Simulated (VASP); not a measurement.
# Ag3O (P4/mmm) in VASP: single point with PBE

Aim: the single point of Ag3O with PBE.

Program: VASP 6.6.1. These are calculated values, not measurements. Logs are shortened: lines on timing, memory, paths and dates and some standing lists are left out, and cuts for length are marked.

### Step 1. The cell of the first run

Symmetry: P4/mmm, No. 123, tetragonal system. The conventional cell has a = 5.327 Å, b = 5.327 Å, c = 2.915 Å, α = 90.00°, β = 90.00°, γ = 90.00°. Within 3.5 Å of Ag (site symmetry mmm) lie 2 O at 2.66 Å and 6 Ag at 2.92 to 3.04 Å. Ag (site symmetry 4/mmm) has 10 Ag at 2.92 to 3.04 Å within 3.8 Å. Within 3.5 Å of O (site symmetry 4/mmm) lie 4 Ag at 2.66 Å and 2 O at 2.92 Å.

### Step 2. Single point, PBE

File INCAR:

```
SYSTEM = Ag3O
PREC = Accurate
ENCUT = 520
EDIFF = 1E-6
ISMEAR = 0
SIGMA = 0.1
LREAL = .FALSE.
LASPH = .TRUE.
NELM = 100
ALGO = Normal
ISIF = 2
LWAVE = .FALSE.
LCHARG = .FALSE.
GGA = PE
NBANDS = 28
```

File KPOINTS:

```
regular mesh
0
G
  4 4 6
  0 0 0
```

File POSCAR:

```
Ag3O
1.0
    5.3266068700      0.0000000000      0.0000000000
    0.0000000000      5.3266068700      0.0000000000
    0.0000000000      0.0000000000      2.9151238500
Ag O
3 1
Direct
    0.0000000000      0.5000000000      0.5000000000
    0.5000000000      0.0000000000      0.5000000000
    0.0000000000      0.0000000000      0.0000000000
    0.5000000000      0.5000000000      0.5000000000
```

Potentials or basis: VASP PAW PBE potentials, release 64 (Ag, O).

The run is started by

```console
$ cat potpaw_PBE.64/Ag/POTCAR potpaw_PBE.64/O/POTCAR > POTCAR
$ mpirun -np 1 vasp_std > vasp.out
```

OUTCAR:

```text
SYSTEM = Ag3O
   PREC = Accurate
   ENCUT = 520
   EDIFF = 1E-6
   ISMEAR = 0
   LREAL = .FALSE.
   LASPH = .TRUE.
   NELM = 100
   ISIF = 2
   GGA = PE

 ion  position               nearest neighbor table
   1  0.000  0.500  0.500-   4 2.66   4 2.66   3 3.04   3 3.04   3 3.04   3 3.04
   2  0.500  0.000  0.500-   4 2.66   4 2.66   3 3.04   3 3.04   3 3.04   3 3.04
   3  0.000  0.000  0.000-   1 3.04   2 3.04   1 3.04   2 3.04   1 3.04   1 3.04   2 3.04   2 3.04

   4  0.500  0.500  0.500-   1 2.66   2 2.66   2 2.66   1 2.66

  LATTYP: Found a simple tetragonal cell.
 ALAT       =     5.3266068700
 C/A-ratio  =     0.5472759528

  Lattice vectors:

 A1 = (   5.3266068700,   0.0000000000,   0.0000000000)
 A2 = (   0.0000000000,   5.3266068700,   0.0000000000)
 A3 = (   0.0000000000,   0.0000000000,   2.9151238500)

Analysis of symmetry for initial positions (statically):
=====================================================================
 Subroutine PRICEL returns:
 Original cell was already a primitive cell.

 Routine SETGRP: Setting up the symmetry group for a
 simple tetragonal supercell.

 Subroutine GETGRP returns: Found 16 space group operations
 (whereof 16 operations were pure point group operations)
 out of a pool of 16 trial point group operations.

The static configuration has the point symmetry D_4h.

Analysis of symmetry for dynamics (positions and initial velocities):
=====================================================================
 Subroutine PRICEL returns:
 Original cell was already a primitive cell.

 Routine SETGRP: Setting up the symmetry group for a
 simple tetragonal supercell.

 Subroutine GETGRP returns: Found 16 space group operations
 (whereof 16 operations were pure point group operations)
 out of a pool of 16 trial point group operations.

The dynamic configuration has the point symmetry D_4h.

 Subroutine INISYM returns: Found 16 space group operations
 (whereof 16 operations are pure point group operations),
 and found     1 'primitive' translations

----------------------------------------------------------------------------------------

                                     Primitive cell

  volume of cell :      82.7101

  direct lattice vectors                    reciprocal lattice vectors
     5.326606870  0.000000000  0.000000000     0.187736776  0.000000000  0.000000000
     0.000000000  5.326606870  0.000000000     0.000000000  0.187736776  0.000000000
     0.000000000  0.000000000  2.915123850     0.000000000  0.000000000  0.343038599

  length of vectors
     5.326606870  5.326606870  2.915123850     0.187736776  0.187736776  0.343038599

  position of ions in fractional coordinates (direct lattice)
     0.000000000  0.500000000  0.500000000
     0.500000000  0.000000000  0.500000000
     0.000000000  0.000000000  0.000000000
     0.500000000  0.500000000  0.500000000

  ion indices of the primitive-cell ions
   primitive index   ion index
                 1           1
                 2           2
                 3           3
                 4           4

----------------------------------------------------------------------------------------

 KPOINTS: regular mesh

Automatic generation of k-mesh.
 Grid dimensions read from file:
 generate k-points for:    4    4    6

 Generating k-lattice:

  Cartesian coordinates                     Fractional coordinates (reciprocal lattice)
     0.046934194  0.000000000  0.000000000     0.250000000  0.000000000  0.000000000
     0.000000000  0.046934194  0.000000000     0.000000000  0.250000000  0.000000000
     0.000000000  0.000000000  0.057173100     0.000000000  0.000000000  0.166666667

  Length of vectors
     0.046934194  0.046934194  0.057173100

  Shift w.r.t. Gamma in fractional coordinates (k-lattice)
     0.000000000  0.000000000  0.000000000

 Subroutine IBZKPT returns following result:
 ===========================================

 Found     24 irreducible k-points:

 Following reciprocal coordinates:
            Coordinates               Weight
  0.000000  0.000000  0.000000      1.000000
  0.250000  0.000000  0.000000      4.000000
  0.500000  0.000000  0.000000      2.000000
  0.250000  0.250000  0.000000      4.000000
  0.500000  0.250000  0.000000      4.000000
  0.500000  0.500000  0.000000      1.000000
[... 16 lines left out ...]
  0.500000  0.250000  0.500000      4.000000
  0.500000  0.500000  0.500000      1.000000
   k-points           NKPTS =     24   k-points in BZ     NKDIM =     24   number of bands    NBANDS=     28
   number of dos      NEDOS =    301   number of ions     NIONS =      4
   total plane-waves  NPLWV =  38400
   dimension x,y,z NGX =    40 NGY =   40 NGZ =   24
   dimension x,y,z NGXF=    80 NGYF=   80 NGZF=   48
   ions per type =               3   1
   NGX,Y,Z   is equivalent  to a cutoff of  12.48, 12.48, 13.69 a.u.
   NGXF,Y,Z  is equivalent  to a cutoff of  24.97, 24.97, 27.37 a.u.
 SYSTEM =  Ag3O
   PREC   = accura    normal or accurate (medium, high low for compatibility)
   ISTART =      0    job   : 0-new  1-cont  2-samecut
   ICHARG =      2    charge: 1-file 2-atom 10-const
   ISPIN  =      1    spin polarized calculation?
   LNONCOLLINEAR =      F non collinear calculations
   LSORBIT =      F    spin-orbit coupling
   LASPH  =      T    aspherical Exc in radial PAW
   ENCUT  =  520.0 eV  38.22 Ry    6.18 a.u.   9.90  9.90  5.42*2*pi/ulx,y,z
   NELM   =    100;   NELMIN=  2; NELMDL= -5     # of ELM steps
   EDIFF  = 0.1E-05   stopping-criterion for ELM
   LREAL  =      F    real-space projection
   EDIFFG = 0.1E-04   stopping-criterion for IOM
   NSW    =      0    number of steps for IOM
   IBRION =     -1    ionic relax: 0-MD 1-quasi-New 2-CG
   NFREE  =      0    steps in history (QN), initial steepest desc. (CG)
   ISIF   =      2    stress and relaxation
   ISYM   =      2    0-nonsym 1-usesym 2-fastsym
   POTIM  = 0.5000    time-step for ionic-motion
   TEBEG  =    0.0;   TEEND  =   0.0 temperature during run
   PSTRESS=    0.0 pullay stress
   NELECT =      39.0000    total number of electrons
   NUPDOWN=      -1.0000    fix difference up-down
   EMIN   =  10.00;   EMAX   =-10.00  energy-range for DOS
   EFERMI =   0.00;   METHOD = LEGACY
   ISMEAR =     0;   SIGMA  =   0.10  broadening in eV -4-tet -1-fermi 0-gaus
   EFERMI_NEDOS =   21; number of points for ismear=-14 and -15
   IALGO  =     38    algorithm
   IMIX   =      4    mixing-type and parameters
     AMIX     =   0.40;   BMIX     =  1.00
     AMIX_MAG =   1.60;   BMIX_MAG =  1.00
  volume/ion in A,a.u.               =      20.68       139.54
  Fermi-wavevector in a.u.,A,eV,Ry     =   1.274218  2.407922 22.090834  1.623630
  Thomas-Fermi vector in A             =   2.406998
   LORBIT       =      0    0 simple, 1 ext, 2 COOP (PROOUT), +10 PAW based schemes
   GGA     = PE    functional components
   LHFCALC =     F    Hartree Fock is set to
   AEXX    =    0.0000 exact exchange contribution
   IVDW    =     0    specifies the selected vdW correction
   LEPSILON=     F    determine dielectric tensor
   LRPA    =     F    only Hartree local field effects (RPA)
 non-spin polarized calculation
 Gauss-broadening in eV      SIGMA  =   0.10
  energy-cutoff  :      520.00
  volume of cell :       82.71
 maximum number of plane-waves:      2260
 NGX is ok and might be reduce to    40
   NGX = 19   NGY = 19   NGZ = 11

 number of electron      38.9999986 magnetization

 Free energy of the ion-electron system (eV)
  ---------------------------------------------------
  ext. energy  EPLUGINS =         0.00000000
  ---------------------------------------------------
  free energy    TOTEN  =       -11.06574399 eV

  energy without entropy =      -11.05769830  energy(sigma->0) =      -11.06172115

 E-fermi :   3.3967     XC(G=0): -10.1447

 val. band max:        3.3742304990   @ k =   0.2500   0.2500   0.3333
 cond. band min:       3.4761981562   @ k =   0.5000   0.0000   0.0000
 fundamental gap:      0.1019676572
 Fermi energy:         3.3966513023

 k-point     1 :       0.0000    0.0000    0.0000
  band No.  band energies     occupation
      1     -12.4989      2.00000
      2      -2.0778      2.00000
      3      -1.4897      2.00000
      4      -1.4469      2.00000
      5      -0.9911      2.00000
      6      -0.6559      2.00000
[... 20 lines left out ...]
     27      14.0555      0.00000
     28      16.6985      0.00000

 k-point     2 :       0.2500    0.0000    0.0000
  band No.  band energies     occupation
      1     -12.4877      2.00000
      2      -1.9369      2.00000
      3      -1.4672      2.00000
      4      -1.2696      2.00000
      5      -0.9241      2.00000
      6      -0.6555      2.00000
[... 20 lines left out ...]
     27      15.6442      0.00000
     28      17.0744      0.00000

 k-point     3 :       0.5000    0.0000    0.0000
  band No.  band energies     occupation
      1     -12.4764      2.00000
      2      -1.8139      2.00000
      3      -1.4614      2.00000
      4      -1.0200      2.00000
      5      -0.8394      2.00000
      6      -0.5692      2.00000
[... 20 lines left out ...]
     27      14.1938      0.00000
     28      17.5717      0.00000

 k-point     4 :       0.2500    0.2500    0.0000
  band No.  band energies     occupation
      1     -12.4765      2.00000
      2      -1.7824      2.00000
      3      -1.2796      2.00000
      4      -1.2657      2.00000
      5      -0.8594      2.00000
      6      -0.6669      2.00000
[... 578 lines left out ...]
     27      13.2946      0.00000
     28      13.7179      0.00000

 k-point    23 :       0.5000    0.2500    0.5000
  band No.  band energies     occupation
      1     -12.1386      2.00000
      2      -1.5436      2.00000
      3      -1.3733      2.00000
      4      -1.3409      2.00000
      5      -1.0898      2.00000
      6      -0.7803      2.00000
[... 20 lines left out ...]
     27      13.9556      0.00000
     28      14.1008      0.00000

 k-point    24 :       0.5000    0.5000    0.5000
  band No.  band energies     occupation
      1     -12.1288      2.00000
      2      -1.5787      2.00000
      3      -1.5787      2.00000
      4      -1.3560      2.00000
      5      -1.3153      2.00000
      6      -0.9056      2.00000
[... 20 lines left out ...]
     27      14.2376      0.00000
     28      15.3466      0.00000

------------------------ aborting loop because EDIFF is reached ----------------------------------------

  FORCE on cell =-STRESS in cart. coord.  units (eV):
  Direction    XX          YY          ZZ          XY          YZ          ZX
  --------------------------------------------------------------------------------------
  -------------------------------------------------------------------------------------
  Total       -7.3714768     -7.3714768     -1.7875219      0.0000000      0.0000000      0.0000000
  in kB     -142.7929562   -142.7929562    -34.6261067      0.0000000      0.0000000      0.0000000
  external PRESSURE =    -106.7373397 kB  Pullay stress =       0.0000000 kB

 VOLUME and BASIS-vectors are now :
 -----------------------------------------------------------------------------
  energy-cutoff  :      520.00
  volume of cell :       82.71
      direct lattice vectors                 reciprocal lattice vectors
     5.326606870  0.000000000  0.000000000     0.187736776  0.000000000  0.000000000
     0.000000000  5.326606870  0.000000000     0.000000000  0.187736776  0.000000000
     0.000000000  0.000000000  2.915123850     0.000000000  0.000000000  0.343038599

 POSITION                                       TOTAL-FORCE (eV/Angst)
 -----------------------------------------------------------------------------------
      0.00000      2.66330      1.45756         0.000000      0.000000      0.000000
      2.66330      0.00000      1.45756         0.000000      0.000000      0.000000
      0.00000      0.00000      0.00000         0.000000      0.000000      0.000000
      2.66330      2.66330      1.45756         0.000000      0.000000      0.000000
 -----------------------------------------------------------------------------------
    total drift:                                0.000000      0.000000     -0.000000

  FREE ENERGIE OF THE ION-ELECTRON SYSTEM (eV)
  ---------------------------------------------------
  free  energy   TOTEN  =       -11.0657439929 eV

  energy  without entropy=      -11.0576983024  energy(sigma->0) =      -11.06172115
```

It took 37 s on 1 thread of Intel Xeon Platinum 8259CL at 2.50GHz (Skylake/Cascade Lake), shared host; peak memory 0.2 GiB.

Results:

| Quantity | Value |
| --- | --- |
| Free energy | -11.0657 eV |
| Pressure | -10.7 GPa |

Caveat: an odd number of electrons without spin polarisation forces a metal; a magnetic or distorted state may lie lower.
